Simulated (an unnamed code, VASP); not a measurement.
# Two plane-wave programs on Ta2N

```
Ta N
1.0
     5.30050    0.00000    0.00000
    -2.65025    4.59036    0.00000
     0.00000    0.00000    4.75242
Ta N
6 3
Cartesian
  1.7675 3.0614 3.5767
  -0.8827 1.5289 3.5767
  1.7654 0.0000 3.5767
  0.8827 1.5289 1.1757
  -1.7675 3.0614 1.1757
  3.5351 0.0000 1.1757
  2.6502 1.5301 2.3762
  0.0000 3.0602 2.3762
  0.0000 0.0000 0.0000
```

Alike in both runs: task single point; functional LDA; k mesh 9 × 9 × 8; occupations gaussian, width 0.15 eV; no spin polarisation.

|  | VASP | unnamed code |
| --- | --- | --- |
| version | VASP 6.6.1 | unnamed code |
| potentials or method | VASP PAW LDA potentials, release 64 (Ta_pv, N), cutoff 520 eV | scalar-relativistic, plane waves, PAW |
| valence electrons in the cell | 81 | 93 |

The unnamed code gave:

```
gap on the k mesh at the Fermi level (eV)                     : none
pressure (GPa)                                                : 0.4
traceless stress, the component that is largest in VASP (GPa) : 8.07
rms of the force components (eV/Å)                            : 0.031
```

Question: What did VASP give for the same quantities?

Answer: gap on the k mesh at the Fermi level (eV): none; pressure (GPa): 2.0; traceless stress, the component that is largest in VASP (GPa): 8.07; rms of the force components (eV/Å): 0.024.

LDA's correlation is that of Perdew and Zunger in VASP and of Perdew and Wang (1992) in the unnamed code. Atom by atom the forces differ by 0.007 eV/Å (rms over components). A gap of «none» marks a metal or a gap that the smearing closes. VASP's potentials hold 81 valence electrons a cell and the unnamed code's 93, so a difference there can come from the potentials and not from the codes.

Spin-orbit coupling is off throughout.

Time and hardware:

- unnamed code: 8.7 s of wall time on 4 threads of an AMD EPYC 7R43 (Zen 3), started by `dft run input.yaml --threads 4 --pin off --max-ram 8192MiB --backend cpu --events-out ev --progress --plain --runs-dir out`.

Each time is that of a single run on a shared host, so it is rough. A run may also have computed things that aren't shown. The unnamed code was a development build.
